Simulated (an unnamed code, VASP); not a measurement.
## NbC: VASP beside the unnamed code

```xyz
2
Lattice="0.0000 2.2346 2.2346 2.2346 0.0000 2.2346 2.2346 2.2346 0.0000" Properties=species:S:1:pos:R:3 pbc="T T T"
Nb    0.0000    0.0000    0.0000
C     2.2346    2.2346    2.2346
```

Alike in both runs: task relaxation of cell and atoms; functional PBEsol; dispersion D4; k mesh 10 × 10 × 10; occupations fermi-dirac, width 0.05 eV; no spin polarisation.

```csv
,VASP,unnamed code
version,VASP 6.6.1,unnamed code
potentials or method,"VASP PAW PBE potentials, release 64 (Nb_sv, C)",unnamed-code PAW
plane-wave cutoff (eV),600,420
valence electrons in the cell,17,17
```

```tsv
	VASP	unnamed code	unnamed code less VASP
gap on the k mesh at the Fermi level, each at its own relaxed structure (eV)	none	none	-
relaxed volume (Å³/atom)	10.90	10.91	+0.014
relaxed length of the cell vector where the two differ most (Å)	3.135	3.137	+0.0013
```

VASP's potentials were made for PBE, not for PBEsol. A gap of «none» marks a metal or a gap that the smearing closes.

Noted on the unnamed code's run: the plane-wave basis is chosen anew once the cell has moved, so the energies of steps on either side of that aren't comparable.

Run times:

|  | VASP | unnamed code |
| --- | --- | --- |
| wall time | not given | 4 s |
| run on | 1 core | 2 threads |
| processor | Intel Xeon Platinum 8375C (Ice Lake) | Arm Neoverse V1 |
| launch command | `mpirun -np 1 vasp_std > vasp.out` | `dft run input.yaml --threads 2 --pin off --max-ram 5632MiB --backend cpu --events-out ev --progress --plain --runs-dir out` |

Each time is that of a single run on a shared host, so it is rough. The unnamed code's time covers its whole relaxation, of 5 steps. The unnamed code was a development build. These times show the scale of the cost.
